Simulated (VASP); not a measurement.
A run of VASP 6.6.1 is set up as follows.

INCAR

```
ALGO = Normal ; DIPOL = 0.5 0.5 0.500
EDIFF = 1E-6 ; ENCUT = 520
GGA = PE ; GGA_COMPAT = F
IDIPOL = 3 ; ISIF = 2
ISMEAR = 0 ; IVDW = 12
LASPH = T ; LCHARG = F
LDIPOL = T ; LREAL = F
LWAVE = F ; NBANDS = 16
NELM = 120 ; NELMDL = -8
PREC = Accurate ; SIGMA = 0.02
```

KPOINTS

```
k-points
0
Gamma
  9 9 1
```

POSCAR

```
ZnO
1.0
    3.2330000000      0.0000000000      0.0000000000
   -1.6165000000      2.7998601304      0.0000000000
    0.0000000000      0.0000000000     28.0000000000
Zn O
1 1
Direct
    0.3333333333      0.6666666667      0.5051071429
    0.6666666667      0.3333333333      0.4948928571
```

Potentials or basis: VASP PAW PBE potentials, release 64 (Zn, O).

Launch:

```sh
$ cat potpaw_PBE.64/Zn/POTCAR potpaw_PBE.64/O/POTCAR > POTCAR
$ mpirun -np 1 vasp_std > vasp.out
```

(1) Estimate the band gap on the k mesh.

(2) What does it give for the dispersion energy per atom?

(3) What does it give for the largest force?

## Answers

(1) 1.53 eV.

(2) -0.083 eV.

(3) 0.762 eV/Å.

Time and hardware: the PBE+D3(BJ) single point behind this (2 atoms in its input) needed 97 s on one MPI rank of Intel Xeon 8481C. The host was shared, so the time is rough.
